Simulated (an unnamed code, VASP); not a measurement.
# Al2Pt: VASP beside the unnamed code

INCAR

```
SYSTEM = Al2Pt
  PREC = Accurate
  ENCUT = 520
  EDIFF = 1E-8
  ISMEAR = -1
  SIGMA = 0.08
  LREAL = .False.
  LASPH = .True.
  NELM = 80
  ALGO = Normal
  ISIF = 2
  LWAVE = .False.
  LCHARG = .False.
  LEFG = .True.
  NBANDS = 15
```

KPOINTS

```
regular mesh
0
Gamma
  12 12 12
  0 0 0
```

File POSCAR:

```
Al2Pt
1.0
    0.0000000000      3.0141000000      2.9550000000
    3.0141000000      0.0000000000      2.9550000000
    3.0141000000      3.0141000000      0.0000000000
Al Pt
2 1
Direct
    0.2500000000      0.2500000000      0.2500000000
    0.7500000000      0.7500000000      0.7500000000
    0.0000000000      0.0000000000      0.0000000000
```

Input for the unnamed code:

```yaml
crystal:
  lattice:
    - [0.0, 3.0141, 2.955]
    - [3.0141, 0.0, 2.955]
    - [3.0141, 3.0141, 0.0]
  atoms:
    - { symbol: Al, position: [0.25, 0.25, 0.25] }
    - { symbol: Al, position: [0.75, 0.75, 0.75] }
    - { symbol: Pt, position: [0.0, 0.0, 0.0] }
kpoints:
  mp_grid: { grid: [12, 12, 12] }
scf:
  occupations: { method: fermi_dirac, width: 0.08 }
hamiltonian:
  xc: lda
  pseudopotentials: { kind: paw }
output:
  forces: true
  stress: true
  eigenvalues: true
  efg: { contact_densities: true }
  write_density: true
  write_potential: true
  elf: true
  volumetric_format: npy
```

Change from the starting cell: equal xx and yy strain of +2 %, PAW files.

Alike in both runs: task electric field gradients; functional LDA; k mesh 12 × 12 × 12; occupations fermi-dirac, width 0.08 eV; no spin polarisation.

```csv
,VASP,unnamed code
version,VASP 6.6.1,unnamed code
potentials or method,"VASP PAW LDA potentials, release 64 (Al, Pt)","PAW with the unnamed code's default frozen-core files, scalar-relativistic"
plane-wave cutoff (eV),520,420
valence electrons in the cell,16,24
```

|  | VASP | unnamed code | unnamed code less VASP |
| --- | --- | --- | --- |
| pressure (GPa) | -8.3 | -8.5 | -0.27 |
| traceless stress, the component that is largest in VASP (GPa) | 0.92 | 0.92 | +0.008 |
| size of Vzz on the site where it differs most (V/Å²) | 22.8 | 15.0 | -7.89 |

LDA's correlation is that of Perdew and Zunger in VASP and of Perdew and Wang (1992) in the unnamed code. VASP's potentials hold 16 valence electrons a cell and the unnamed code's 24, so a difference there can come from the potentials and not from the codes.

Spin-orbit coupling is off throughout.

Run times:

|  | VASP | unnamed code |
| --- | --- | --- |
| wall time | not given | 12 s |
| run on | 1 core | 1 thread |
| processor | AMD EPYC 9R45 (Zen 5) | Arm Neoverse V1 |
| launch command | `mpirun -np 1 vasp_std > vasp.out` | `dft run input.yaml --threads 1 --pin off --max-ram 4096MiB --backend cpu --events-out ev --progress --plain --runs-dir out` |

Each time is that of a single run on a host shared with other jobs, which can slow it. A run may also have computed things that aren't shown. The unnamed code was a development build. These times show the scale of the cost.
